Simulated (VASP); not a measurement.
A run of VASP 6.6.1 is set up as follows.

POSCAR

```
GaP
1.0
    0.0000000000      2.7529840984      2.7529840984
    2.7529840984      0.0000000000      2.7529840984
    2.7529840984      2.7529840984      0.0000000000
Ga P
1 1
Direct
    0.0000000000      0.0000000000      0.0000000000
    0.7500000000      0.7500000000      0.7500000000
```

File INCAR.step1:

```
ALGO = Normal ; EDIFF = 1E-5
ENCUT = 550 ; GGA = PE
GGA_COMPAT = F ; ISMEAR = 0
LASPH = T ; LCHARG = F
LREAL = F ; LWAVE = T
NBANDS = 16 ; NELM = 120
PREC = Accurate ; SIGMA = 0.02
```

The input INCAR.step2:

```
ALGO = Normal ; EDIFF = 1E-6
ENCUT = 550 ; GGA_COMPAT = F
ISIF = 2 ; ISMEAR = 0
ISTART = 1 ; LASPH = T
LCHARG = T ; LELF = T
LMIXTAU = T ; LREAL = F
LVHAR = T ; LWAVE = F
METAGGA = R2SCAN ; NBANDS = 16
NELM = 120 ; PREC = Accurate
SIGMA = 0.02
```

The input KPOINTS:

```
k-points
0
Gamma
  8 8 8
```

Potentials or basis: VASP PAW PBE potentials, release 64 (Ga_d, P).

Run with:

```bash
$ cat potpaw_PBE.64/Ga_d/POTCAR potpaw_PBE.64/P/POTCAR > POTCAR
$ cp INCAR.step1 INCAR
$ mpirun -np 1 vasp_std > vasp.out
$ cp INCAR.step2 INCAR
$ mpirun -np 1 vasp_std > vasp.out
```

**Question.** What does it give for the band gap on the k mesh?

**Answer.** 1.94 eV (least direct gap 2.08 eV).

**Question.** What does it give for the pressure?

**Answer.** -2.5 GPa.

Caveat: the PAW data sets were made with another functional, which shifts forces and pressure a little. A k mesh can miss the band edges.

The r2SCAN single point behind this (2 atoms in its input) took 1.8 min of wall time on one MPI rank of Intel Xeon 8481C. The host was shared with other jobs, which can slow a run.
